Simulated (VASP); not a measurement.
Set up this calculation in VASP 6.6.1, as the native input.

| Property | Result |
| --- | --- |
| Task | single point |
| Functional | r2SCAN |
| Potentials or basis | VASP PAW PBE potentials, release 64 (Li_sv, Sb) |
| Cutoff | 720 eV |
| k mesh | 5 × 5 × 5, shifted |
| Occupations | fermi-dirac, width 0.1 eV |
| Spin | no spin polarisation |
| Dipole correction | no |
| Further INCAR settings | ALGO = Normal; EDIFF = 1e-06; NBANDS = 12 |

Crystal: Li2Sb.

```
Li Sb
1.0
    -0.00556    3.15113    3.14117
     3.14117   -0.03371    3.16932
     3.08059    3.11870    0.02687
Li Sb
2 1
Direct
  0.48675 0.51040 0.51875
  0.25868 0.27250 0.24386
  0.05336 0.98676 0.98721
```

One way to write it, as run:

POSCAR

```
Li2Sb
1.0
   -0.0055580000      3.1511320000      3.1411740000
    3.1411690000     -0.0337070000      3.1693220000
    3.0805870000      3.1186990000      0.0268750000
Li Sb
2 1
Direct
    0.4867540000      0.5104050000      0.5187490000
    0.2586850000      0.2725020000      0.2438610000
    0.0533600000      0.9867630000      0.9872150000
```

INCAR.step1

```
SYSTEM = Li2Sb
ALGO     = Normal         ! electronic algorithm
EDIFF    = 1E-5           ! SCF threshold, eV
ENCUT    = 720            ! plane-wave cutoff, eV
GGA      = PE             ! functional
GGA_COMPAT= .FALSE.      
ISMEAR   = -1             ! smearing method
LASPH    = .TRUE.         ! aspherical terms in the spheres
LCHARG   = .FALSE.        ! write CHGCAR
LREAL    = .FALSE.        ! projectors in reciprocal space
LWAVE    = .TRUE.         ! write WAVECAR
NBANDS   = 12             ! bands
NELM     = 120            ! most SCF steps
PREC     = Accurate       ! precision mode
SIGMA    = 0.1            ! smearing width, eV
```

INCAR.step2

```
SYSTEM = Li2Sb
ALGO     = Normal         ! electronic algorithm
EDIFF    = 1E-6           ! SCF threshold, eV
ENCUT    = 720            ! plane-wave cutoff, eV
GGA_COMPAT= .FALSE.      
ISIF     = 2              ! what is computed and relaxed
ISMEAR   = -1             ! smearing method
ISTART   = 1            
LASPH    = .TRUE.         ! aspherical terms in the spheres
LCHARG   = .FALSE.        ! write CHGCAR
LMIXTAU  = .TRUE.       
LREAL    = .FALSE.        ! projectors in reciprocal space
LWAVE    = .FALSE.        ! write WAVECAR
METAGGA  = R2SCAN         ! meta-GGA
NBANDS   = 12             ! bands
NELM     = 120            ! most SCF steps
PREC     = Accurate       ! precision mode
SIGMA    = 0.1            ! smearing width, eV
```

KPOINTS

```
Automatic mesh
0
Gamma
  5 5 5
  0 0.5 0.5
```

Potentials or basis: VASP PAW PBE potentials, release 64 (Li_sv, Sb).

The run is started by

```bash
$ cat potpaw_PBE.64/Li_sv/POTCAR potpaw_PBE.64/Sb/POTCAR > POTCAR
$ cp INCAR.step1 INCAR
$ mpirun -np 1 vasp_std > vasp.out
$ cp INCAR.step2 INCAR
$ mpirun -np 1 vasp_std > vasp.out
```

Results of the run:

```yaml
Pressure: 0.6 GPa
Largest_force: 0.401 eV/Å
Band_gap_on_the_k_mesh: zero (an odd number of electrons rules out a gap without spin polarisation)
```

Caveat: the PAW data sets were made with another functional, which shifts forces and pressure a little; spin-orbit coupling is left out, which moves the levels of the heavy elements.

Run time: 6 min on 1 thread of Intel(R) Xeon(R) Processor (Emerald Rapids) (shared host), peak memory 0.3 GiB.
